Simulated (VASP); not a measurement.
# Sb (P6_3/mmc) in VASP: single point with PBE

Aim: the single point of Sb with PBE.

Everything below comes from runs of VASP 6.6.1. Logs are shortened: lines on timing, memory, paths and dates and some standing lists are left out, and cuts for length are marked.

### 1 The cell of the first run

The structure is hexagonal, space group P6_3/mmc (No. 194). The conventional cell has a = 3.140 Å, b = 3.140 Å, c = 5.143 Å, α = 90.00°, β = 90.00°, γ = 120.00°. Sb (site symmetry -6m2) has 12 Sb at 3.14 to 3.15 Å within 4.1 Å.

This isn't the form of Sb at room conditions, which is rhombohedral.

### 2 Single point, PBE

INCAR reads:

```
PREC = Accurate
ENCUT = 500
EDIFF = 1E-6
ISMEAR = -1
SIGMA = 0.08
LREAL = False
LASPH = True
NELM = 120
ALGO = Normal
ISIF = 2
LWAVE = False
LCHARG = False
GGA = PE
NBANDS = 12
GGA_COMPAT = False
```

KPOINTS reads:

```
Automatic mesh
0
Gamma
  14 14 8
```

POSCAR reads:

```
Sb
1.0
    3.1400140483      0.0000000000      0.0000000000
   -1.5700070242      2.7193319340      0.0000000000
    0.0000000000      0.0000000000      5.1425066054
Sb
2
Direct
    0.3333333333      0.6666666667      0.2500000000
    0.6666666667      0.3333333333      0.7500000000
```

Potentials or basis: VASP PAW PBE potentials, release 64 (Sb).

Run with:

```console
$ cat potpaw_PBE.64/Sb/POTCAR > POTCAR
$ mpirun -np 1 vasp_std > vasp.out
```

OUTCAR:

```text
PREC = Accurate
   ENCUT = 500
   EDIFF = 1E-6
   ISMEAR = -1
   LREAL = False
   LASPH = True
   NELM = 120
   ISIF = 2
   GGA = PE

 ion  position               nearest neighbor table
   1  0.333  0.667  0.250-   2 3.15   2 3.15   2 3.15   2 3.15   2 3.15   2 3.15
   2  0.667  0.333  0.750-   1 3.15   1 3.15   1 3.15   1 3.15   1 3.15   1 3.15

  LATTYP: Found a hexagonal cell.
 ALAT       =     3.1400140483
 C/A-ratio  =     1.6377336299

  Lattice vectors:

 A1 = (   3.1400140483,   0.0000000000,   0.0000000000)
 A2 = (  -1.5700070242,   2.7193319340,   0.0000000000)
 A3 = (   0.0000000000,   0.0000000000,   5.1425066054)

Analysis of symmetry for initial positions (statically):
=====================================================================
 Subroutine PRICEL returns:
 Original cell was already a primitive cell.

 Routine SETGRP: Setting up the symmetry group for a
 hexagonal supercell.

 Subroutine GETGRP returns: Found 24 space group operations
 (whereof 12 operations were pure point group operations)
 out of a pool of 24 trial point group operations.

The static configuration has the point symmetry D_3d.
 The point group associated with its full space group is D_6h.

Analysis of symmetry for dynamics (positions and initial velocities):
=====================================================================
 Subroutine PRICEL returns:
 Original cell was already a primitive cell.

 Routine SETGRP: Setting up the symmetry group for a
 hexagonal supercell.

 Subroutine GETGRP returns: Found 24 space group operations
 (whereof 12 operations were pure point group operations)
 out of a pool of 24 trial point group operations.

The dynamic configuration has the point symmetry D_3d.
 The point group associated with its full space group is D_6h.

 Subroutine INISYM returns: Found 24 space group operations
 (whereof 12 operations are pure point group operations),
 and found     1 'primitive' translations

----------------------------------------------------------------------------------------

                                     Primitive cell

  volume of cell :      43.9105

  direct lattice vectors                    reciprocal lattice vectors
     3.140014048  0.000000000  0.000000000     0.318469913  0.183868690  0.000000000
    -1.570007024  2.719331934  0.000000000     0.000000000  0.367737380  0.000000000
     0.000000000  0.000000000  5.142506605     0.000000000  0.000000000  0.194457699

  length of vectors
     3.140014048  3.140014048  5.142506605     0.367737380  0.367737380  0.194457699
[... 91 lines left out ...]
   PSTRESS=    0.0 pullay stress
   NELECT =      10.0000    total number of electrons
   NUPDOWN=      -1.0000    fix difference up-down
   EMIN   =  10.00;   EMAX   =-10.00  energy-range for DOS
   EFERMI =   0.00;   METHOD = LEGACY
   ISMEAR =    -1;   SIGMA  =   0.08  broadening in eV -4-tet -1-fermi 0-gaus
   EFERMI_NEDOS =   21; number of points for ismear=-14 and -15
   IALGO  =     38    algorithm
   IMIX   =      4    mixing-type and parameters
     AMIX     =   0.40;   BMIX     =  1.00
     AMIX_MAG =   1.60;   BMIX_MAG =  1.00
  volume/ion in A,a.u.               =      21.96       148.16
  Fermi-wavevector in a.u.,A,eV,Ry     =   0.999736  1.889227 13.598639  0.999472
  Thomas-Fermi vector in A             =   2.132046
   LORBIT       =      0    0 simple, 1 ext, 2 COOP (PROOUT), +10 PAW based schemes
   GGA     = PE    functional components
   LHFCALC =     F    Hartree Fock is set to
   AEXX    =    0.0000 exact exchange contribution
   IVDW    =     0    specifies the selected vdW correction
   LEPSILON=     F    determine dielectric tensor
   LRPA    =     F    only Hartree local field effects (RPA)
 non-spin polarized calculation
  energy-cutoff  :      500.00
  volume of cell :       43.91
 maximum number of plane-waves:      1132
 NGX is ok and might be reduce to    24

 number of electron      10.0000000 magnetization

 Free energy of the ion-electron system (eV)
  ---------------------------------------------------
  ext. energy  EPLUGINS =         0.00000000
  ---------------------------------------------------
  free energy    TOTEN  =        -7.13291714 eV

  energy without entropy =       -7.10556118  energy(sigma->0) =       -7.11923916

 E-fermi :  11.4909     XC(G=0): -11.1487

 val. band max:       11.4857405975   @ k =   0.2143   0.1429   0.3750
 cond. band min:      11.5412636206   @ k =   0.2857   0.2857   0.0000
 fundamental gap:      0.0555230231
 Fermi energy:        11.4909017191

 k-point     1 :       0.0000    0.0000    0.0000
  band No.  band energies     occupation
      1      -3.2682      2.00000
      2       1.7048      2.00000
      3       4.1956      2.00000
      4      16.1012      0.00000
      5      16.1012      0.00000
      6      18.1407      0.00000
      7      18.1407      0.00000
      8      18.5001      0.00000
      9      20.1572      0.00000
     10      20.5902      0.00000
     11      22.4330      0.00000
     12      22.4330      0.00000
[... 331 lines left out ...]
 k-point    24 :       0.3571    0.2857    0.0000
  band No.  band energies     occupation
      1       2.5782      2.00000
      2       3.2674      2.00000
      3       6.0314      2.00000
      4       8.7701      2.00000
      5       9.0798      2.00000
      6       9.9092      2.00000
      7      10.5847      1.99998
      8      10.8060      1.99962
      9      14.7128      0.00000
     10      23.4086      0.00000
     11      25.5319      0.00000
     12      25.6158      0.00000

 [... further k-points ...]

------------------------ aborting loop because EDIFF is reached ----------------------------------------

  FORCE on cell =-STRESS in cart. coord.  units (eV):
  Direction    XX          YY          ZZ          XY          YZ          ZX
  --------------------------------------------------------------------------------------
  -------------------------------------------------------------------------------------
  Total        6.0219431      6.0219431      6.0202724     -0.0000000      0.0000000      0.0000000
  in kB      219.7245361    219.7245361    219.6635792     -0.0000000      0.0000000      0.0000000
  external PRESSURE =     219.7042171 kB  Pullay stress =       0.0000000 kB

 VOLUME and BASIS-vectors are now :
 -----------------------------------------------------------------------------
  energy-cutoff  :      500.00
  volume of cell :       43.91
      direct lattice vectors                 reciprocal lattice vectors
     3.140014048  0.000000000  0.000000000     0.318469913  0.183868690  0.000000000
    -1.570007024  2.719331934  0.000000000     0.000000000  0.367737380  0.000000000
     0.000000000  0.000000000  5.142506605     0.000000000  0.000000000  0.194457699

 POSITION                                       TOTAL-FORCE (eV/Angst)
 -----------------------------------------------------------------------------------
     -0.00000      1.81289      1.28563         0.000000      0.000000      0.000000
      1.57001      0.90644      3.85688        -0.000000     -0.000000      0.000000
 -----------------------------------------------------------------------------------
    total drift:                                0.000000     -0.000000      0.000000

  FREE ENERGIE OF THE ION-ELECTRON SYSTEM (eV)
  ---------------------------------------------------
  free  energy   TOTEN  =        -7.1329171405 eV

  energy  without entropy=       -7.1055611786  energy(sigma->0) =       -7.11923916
```

OSZICAR:

```text
N       E                     dE             d eps       ncg     rms          rms(c)
DAV:   1     0.352428441095E+02    0.35243E+02   -0.35912E+03  2880   0.655E+02
DAV:   2    -0.547583869572E+01   -0.40719E+02   -0.39411E+02  3808   0.113E+02
DAV:   3    -0.713302933558E+01   -0.16572E+01   -0.16289E+01  3660   0.248E+01
DAV:   4    -0.714540173934E+01   -0.12372E-01   -0.12369E-01  3288   0.260E+00
DAV:   5    -0.714552457729E+01   -0.12284E-03   -0.12284E-03  3432   0.284E-01    0.358E+00
DAV:   6    -0.713760799082E+01    0.79166E-02   -0.10182E-03  3328   0.192E-01    0.211E+00
DAV:   7    -0.713291289121E+01    0.46951E-02   -0.24703E-03  3244   0.291E-01    0.356E-02
DAV:   8    -0.713291745300E+01   -0.45618E-05   -0.65806E-05  3452   0.553E-02    0.162E-02
DAV:   9    -0.713291714053E+01    0.31247E-06   -0.28329E-06  3316   0.111E-02
   1 F= -.71329171E+01 E0= -.71192392E+01  d E =-.273560E-01
```

stdout:

```text
POSCAR found type information on POSCAR Sb
 POSCAR found :  1 types and       2 ions
 scaLAPACK will be used
 LDA part: xc-table for (Slater+PW92), standard interpolation
 POSCAR, INCAR and KPOINTS ok, starting setup
 FFT: planning ... GRIDC
 FFT: planning ... GRID_SOFT
 FFT: planning ... GRID
 WAVECAR not read
 entering main loop
```

It took 13 s on 1 thread of Intel Xeon 8481C, shared host; peak memory 0.19 GiB.

Results:

```yaml
Free_energy: -7.1329 eV
Pressure: 22.0 GPa
Band_gap_on_the_k_mesh: zero (bands 5 and 6 overlap by 9.52 eV)
```

Levels at points of the mesh, in eV from the Fermi level:
```
           k point  band 3  band 4  band 5  band 6  band 7  band 8
(0.00, 0.00, 0.00)   -7.30    4.61    4.61    6.65    6.65    7.01
(0.50, 0.00, 0.00)   -4.62   -3.68   -2.94   -0.56    0.39    4.48
(0.00, 0.00, 0.50)   -0.86   -0.86    5.67    5.67    5.67    5.67
(0.50, 0.00, 0.50)   -6.65   -6.65    1.95    1.95    2.37    2.37
```

Caveat: the cell stands under pressure; spin-orbit coupling is left out, which moves the levels of the heavy elements.

The gap in the log of VASP goes by the Fermi energy; the results here count the filled bands.